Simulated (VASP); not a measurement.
Write the native input for VASP 6.6.1 that does the following.

| Quantity | Value |
| --- | --- |
| Task | single point |
| Functional | LDA |
| Potentials or basis | VASP PAW LDA potentials, release 64 (Au) |
| Cutoff | 520 eV |
| k mesh | 22 × 22 × 12 |
| Occupations | gaussian, width 0.15 eV |
| Spin | no spin polarisation |
| Dipole correction | no |
| Further INCAR settings | ALGO = Fast; EDIFF = 1e-06; NBANDS = 18 |

The structure of Au lies in POSCAR:

```
Au
1.0
    1.4510859337     -2.6279687326      0.0000000000
    1.4510859337      2.6279687326      0.0000000000
    0.0000000000      0.0000000000      4.6285911578
Au
2
Direct
    0.6653279700      0.3346720300      0.2500000000
    0.3346720300      0.6653279700      0.7500000000
```

This cell differs from its parent crystal: ratio of the length along z to the lengths across it x 0.92, volume and fractional coordinates fixed.

The input as run:

INCAR

```
SYSTEM = Au
ALGO = Fast ; EDIFF = 1E-6
ENCUT = 520 ; ISIF = 2
ISMEAR = 0 ; LASPH = .True.
LCHARG = .False. ; LREAL = .False.
LWAVE = .False. ; NBANDS = 18
NELM = 100 ; PREC = Accurate
SIGMA = 0.15
```

KPOINTS

```
k-points
0
Gamma
  22 22 12
  0 0 0
```

Potentials or basis: VASP PAW LDA potentials, release 64 (Au).

Run with:

```bash
$ cat potpaw_LDA.64/Au/POTCAR > POTCAR
$ mpirun -np 1 vasp_std > vasp.out
```

It gave:

```yaml
Pressure: -8.8 GPa
Largest_force: 0.041 eV/Å
Band_gap_on_the_k_mesh: zero (bands 11 and 12 overlap by 6.43 eV)
```

Caveat: the stress differs along the axes, from -11 to -6 GPa; spin-orbit coupling is left out, which moves the levels of the heavy elements.

Run time: 3.3 min on 1 thread of AMD EPYC 9R45 96-Core Processor (Zen 5), with other jobs on the host, peak memory 0.51 GiB.
